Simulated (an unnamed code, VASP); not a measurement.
## AlN in VASP and in the unnamed code

File POSCAR:

```
AlN
1.0
    3.1600000000      0.0000000000      0.0000000000
   -1.5800000000      2.7366402759      0.0000000000
    0.0000000000      0.0000000000     28.0000000000
Al N
1 1
Direct
    0.3333333333      0.6666666667      0.5025535714
    0.6666666667      0.3333333333      0.4974464286
```

Contents of INCAR.step1:

```
  ALGO = Normal
  DIPOL = 0.5 0.5 0.500
  EDIFF = 1E-5
  ENCUT = 580
  GGA = PE
  GGA_COMPAT = F
  IDIPOL = 3
  ISMEAR = 0
  LASPH = T
  LCHARG = F
  LDIPOL = T
  LREAL = F
  LWAVE = T
  NBANDS = 11
  NELM = 120
  NELMDL = -8
  PREC = Accurate
  SIGMA = 0.02
```

INCAR.step2

```
  ALGO = Normal
  DIPOL = 0.5 0.5 0.500
  EDIFF = 1E-6
  ENCUT = 580
  GGA_COMPAT = F
  IDIPOL = 3
  ISIF = 2
  ISMEAR = 0
  ISTART = 1
  LASPH = T
  LCHARG = T
  LDIPOL = T
  LELF = T
  LMIXTAU = T
  LREAL = F
  LVACPOTAV = T
  LVHAR = T
  LWAVE = F
  METAGGA = R2SCAN
  NBANDS = 11
  NELM = 120
  PREC = Accurate
  SIGMA = 0.02
```

Contents of KPOINTS:

```
k-points
0
Gamma
  9 9 1
```

Input for the unnamed code:

```yaml
crystal:
  lattice:
    - [3.16, 0.0, 0.0]
    - [-1.58, 2.7366402759, 0.0]
    - [0.0, 0.0, 28.0]
  atoms:
    - { symbol: Al, position: [0.3333333333, 0.6666666667, 0.5025535714] }
    - { symbol: "N", position: [0.6666666667, 0.3333333333, 0.4974464286] }
  periodic: [true, true, false]
basis:
  ecutwfc: 500
kpoints:
  mp_grid: { grid: [9, 9, 1] }
hamiltonian:
  xc: r2scan
scf:
  occupations: { method: gaussian, width: 0.02 }
output:
  forces: true
  stress: true
  eigenvalues: true
  write_density: true
  write_potential: true
  elf: true
  volumetric_format: npy
```

Alike in both runs: task single point; functional r2SCAN; k mesh 9 × 9 × 1; occupations gaussian, width 0.02 eV; no spin polarisation.

|  | VASP | unnamed code |
| --- | --- | --- |
| version | VASP 6.6.1 | unnamed code |
| potentials or method | VASP PAW PBE potentials, release 64 (Al, N), cutoff 580 eV | scalar-relativistic, plane waves, PAW |
| valence electrons in the cell | 8 | 8 |

|  | VASP | unnamed code | unnamed code less VASP |
| --- | --- | --- | --- |
| gap on the k mesh at the Fermi level (eV) | 3.12 | 3.11 | -0.004 |
| least direct gap on the mesh (eV) | 3.83 | 3.82 | -0.006 |
| rms of the force components (eV/Å) | 0.572 | 0.568 | -0.0043 |

VASP's potentials were made for PBE, not for r2SCAN. Atom by atom the forces differ by 0.004 eV/Å (rms over components). The unnamed code's warnings: xc potential rough in thin density.

Cost of the runs:

|  | VASP | unnamed code |
| --- | --- | --- |
| wall time | not given | 2.5 s |
| run on | 1 core | 4 threads |
| processor | Intel Xeon 6975P-C (Granite Rapids) | Intel Xeon 6975P-C (Granite Rapids) |
| launch command | `mpirun -np 1 vasp_std > vasp.out` | `dft run input.yaml --threads 4 --pin off --max-ram 12288MiB --backend cpu --events-out ev --progress --plain --runs-dir out` |

Each run was timed once on a host shared with other jobs, which can slow it. A run may also have computed things that aren't shown. The unnamed code was a development build. These times show the scale of the cost.
